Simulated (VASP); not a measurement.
Write the native input for VASP 6.6.1 that does the following.

- Task: single point
- Functional: PBE
- Potentials or basis: VASP PAW PBE potentials, release 64 (Cd, Te)
- Cutoff: 500 eV
- k mesh: 8 × 8 × 8
- Occupations: gaussian, width 0.02 eV
- Spin: no spin polarisation
- Dipole correction: no
- Further INCAR settings: ALGO = Normal; EDIFF = 1e-06; NBANDS = 16

The structure of CdTe (pbe) lies in POSCAR:

```
CdTe
1.0
    0.0170840116      3.3256041161      3.2876809437
    3.3256041161      0.0170840116      3.2876809437
    3.3426881278      3.3426881278      0.0000000001
Cd Te
1 1
Direct
    0.0009210265      0.0009210265     -0.0009210265
    0.2490789735      0.2490789735      0.2509210265
```

This cell differs from its parent crystal: strained cell.

The input as run:

INCAR

```
SYSTEM = CdTe
PREC = Accurate
ENCUT = 500
EDIFF = 1E-6
ISMEAR = 0
SIGMA = 0.02
LREAL = .False.
LASPH = .True.
NELM = 120
ALGO = Normal
ISIF = 2
LWAVE = .False.
LCHARG = .False.
GGA = PE
NBANDS = 16
GGA_COMPAT = .False.
```

KPOINTS

```
regular mesh
0
Gamma
  8 8 8
  0 0 0
```

Potentials or basis: VASP PAW PBE potentials, release 64 (Cd, Te).

The run is started by

```sh
$ cat potpaw_PBE.64/Cd/POTCAR potpaw_PBE.64/Te/POTCAR > POTCAR
$ mpirun -np 1 vasp_std > vasp.out
```

It gave:

```json
{"Pressure": "0.0 GPa", "Band gap on the k mesh": "0.55 eV, direct"}
```

Caveat: the cell differs from its parent crystal (strained cell); spin-orbit coupling is left out, which moves the levels of the heavy elements.

Wall time 2.5 min on 1 thread of Intel Xeon 8259CL, on a shared host, peak memory 0.27 GiB.
